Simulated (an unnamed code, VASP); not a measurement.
Ba2SrP2: VASP beside the unnamed code

```
Ba Sr P
1.0
     4.72592    0.00000    0.00000
    -2.36296    4.09277    0.00000
     0.00000    0.00000    7.47154
Ba Sr P
2 1 2
Cartesian
  2.3630 1.3643 2.7645
  0.0000 0.0000 0.0000
  0.0000 2.7285 4.7071
  0.0000 2.7285 1.7558
  2.3630 1.3643 5.7157
```

Alike in both runs: task relaxation of cell and atoms; functional PBE; k mesh 4 × 4 × 2; occupations gaussian, width 0.2 eV; no spin polarisation.

|  | VASP | unnamed code |
| --- | --- | --- |
| version | VASP 6.6.1 | unnamed code |
| potentials or method | VASP PAW PBE potentials, release 64 (Ba_sv, Sr_sv, P) | scalar-relativistic, plane waves, PAW |
| plane-wave cutoff (eV) | 600 | 420 |
| valence electrons in the cell | 40 | 40 |

```csv
,VASP,unnamed code,unnamed code less VASP
"gap on the k mesh at the Fermi level, each at its own relaxed structure (eV)",1.31,1.35,+0.040
relaxed volume (Å³/atom),37.01,36.00,-1.015
relaxed length of the cell vector where the two differ most in proportion (Å),8.256,7.990,-0.2658
```

The k mesh is coarse, so the values compare programs but aren't converged. Spin-orbit coupling is off throughout. Noted on VASP's run: the volume moved by over 15 %.

Cost of the runs:

- unnamed code: 6.8 s of wall time on 1 thread of an AMD EPYC 9R45 (Zen 5), started by `dft run input.yaml --threads 1 --pin off --max-ram 2560MiB --backend cpu --events-out ev --progress --plain --runs-dir out`.

Each run was timed once on a host shared with other jobs, which can slow it. The unnamed code's time covers its whole relaxation, of 5 steps. The unnamed code was a development build. These times show the scale of the cost.
